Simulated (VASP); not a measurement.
A run of VASP 6.6.1:

File INCAR:

```
  PREC = Accurate
  ENCUT = 520
  EDIFF = 1E-8
  ISMEAR = -1
  SIGMA = 0.05
  LREAL = False
  LASPH = True
  NELM = 150
  ALGO = Normal
  ISIF = 2
  LWAVE = False
  LCHARG = False
  ISPIN = 2
  MAGMOM = 4 -4 0 0
  LORBIT = 11
  LMAXMIX = 4
  LDAU = True
  LDAUTYPE = 2
  LDAUL = 2 -1
  LDAUU = 4.9 0
  LDAUJ = 0 0
  LDAUPRINT = 1
  GGA = PE
  LEFG = True
  NBANDS = 30
```

Contents of KPOINTS:

```
regular mesh
0
Gamma
  10 10 6
```

The input POSCAR:

```
MnAs
1.0
    3.7100000000      0.0000000000      0.0000000000
   -1.8550000000      3.2129542480      0.0000000000
    0.0000000000      0.0000000000      5.6910000000
Mn As
2 2
Direct
    0.0000000000      0.0000000000      0.0000000000
    0.0000000000      0.0000000000      0.5000000000
    0.3333333333      0.6666666667      0.2500000000
    0.6666666667      0.3333333333      0.7500000000
```

Potentials or basis: VASP PAW PBE potentials, release 64 (Mn_pv, As).

Run with:

```sh
$ cat potpaw_PBE.64/Mn_pv/POTCAR potpaw_PBE.64/As/POTCAR > POTCAR
$ mpirun -np 1 vasp_std > vasp.out
```

Hardware: 1 thread of Intel(R) Xeon(R) Processor (Emerald Rapids) (shared host).

**Question.** Estimate the wall time of this run.

**Answer.** It took 8.4 min on 1 thread of Intel(R) Xeon(R) Processor (Emerald Rapids), with other jobs on the host, peak memory 0.31 GiB. Counts: scf iterations 22, k points 56.
